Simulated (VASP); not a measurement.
Input of a VASP 6.6.1 run:

File INCAR:

```
SYSTEM = BAs
  PREC = Accurate
  ENCUT = 520
  EDIFF = 1E-6
  ISMEAR = -1
  SIGMA = 0.02
  LREAL = .False.
  LASPH = .True.
  NELM = 80
  ALGO = Normal
  ISIF = 2
  LWAVE = .False.
  LCHARG = .False.
  GGA = PE
  NBANDS = 11
```

KPOINTS

```
Automatic mesh
0
Gamma
  10 10 10
  0 0 0
```

File POSCAR:

```
BAs
1.0
   -0.0190848227      2.3967014574      2.3967014574
    2.3967014574     -0.0190848227      2.3967014574
    2.3967014574      2.3967014574     -0.0190848227
B As
1 1
Direct
   -0.0003075408     -0.0003075408     -0.0003075408
    0.2503075408      0.2503075408      0.2503075408
```

Potentials or basis: VASP PAW PBE potentials, release 64 (B, As).

Run with:

```sh
$ cat potpaw_PBE.64/B/POTCAR potpaw_PBE.64/As/POTCAR > POTCAR
$ mpirun -np 1 vasp_std > vasp.out
```

Estimate the band gap on the k mesh.

1.14 eV, indirect (least direct gap 3.14 eV).

Predict the pressure.

0.3 GPa.

Forces in eV/Å, atoms in the order of the input:
```
B   -0.008 -0.008 -0.008
As   0.008  0.008  0.008
```

Caveat: the cell differs from its parent crystal (epitaxial 111 strain +1.0%). A k mesh can miss the band edges.

Timing: the PBE single point behind this (2 atoms in its input) took 51 s (wall time) on one MPI rank of Intel Xeon 8259CL. The host was shared with other jobs.
